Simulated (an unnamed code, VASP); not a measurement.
CaH2F4 in VASP and in the unnamed code

```
Ca H F
1.0
     0.00000    5.03827    5.26579
     2.77775    0.00000    5.26579
     2.77775    5.03827    0.00000
Ca H F
2 4 8
Direct
  0.50000 0.50000 0.50000
  0.75000 0.75000 0.75000
  0.36931 0.36931 0.13069
  0.13069 0.13069 0.36931
  0.88069 0.88069 0.11931
  0.11931 0.11931 0.88069
  0.27554 0.46041 0.36296
  0.90108 0.36296 0.46041
  0.36296 0.90108 0.27554
  0.46041 0.27554 0.90108
  0.97446 0.78959 0.88704
  0.34892 0.88704 0.78959
  0.88704 0.34892 0.97446
  0.78959 0.97446 0.34892
```

Alike in both runs: task electric field gradients; functional r2SCAN; k mesh 6 × 6 × 6; occupations fermi-dirac, width 0.02 eV; no spin polarisation.

|  | VASP | unnamed code |
| --- | --- | --- |
| version | VASP 6.6.1 | unnamed code |
| potentials or method | VASP PAW PBE potentials, release 64 (Ca_sv, H, F) | plane-wave PAW, scalar-relativistic |
| plane-wave cutoff (eV) | 520 | 500 |
| valence electrons in the cell | 80 | 80 |

```tsv
	VASP	unnamed code	unnamed code less VASP
gap on the k mesh at the Fermi level (eV)	8.64	8.66	+0.021
pressure (GPa)	0.2	-0.1	-0.33
traceless stress, the component that is largest in VASP (GPa)	-0.26	0.11	+0.366
rms of the force components (eV/Å)	0.008	0.019	+0.0111
size of Vzz on the site where it differs most (V/Å²)	9.4	8.5	-0.91
```

VASP's potentials were made for PBE, not for r2SCAN. Atom by atom the forces differ by 0.022 eV/Å (rms over components).

Cost of the runs:

|  | VASP | unnamed code |
| --- | --- | --- |
| wall time | not given | 31 s |
| run on | 1 core | 1 thread |
| processor | Intel Xeon Platinum 8375C (Ice Lake) | Intel Xeon 6975P-C (Granite Rapids) |
| launch command | `mpirun -np 1 vasp_std > vasp.out` | `dft run input.yaml --threads 1 --pin off --max-ram 2560MiB --backend cpu --events-out ev --progress --plain --runs-dir out` |

Each time is that of a single run on a host shared with other jobs, which can slow it. A time includes anything else that the run computed. The unnamed code was a development build. These times show the scale of the cost.
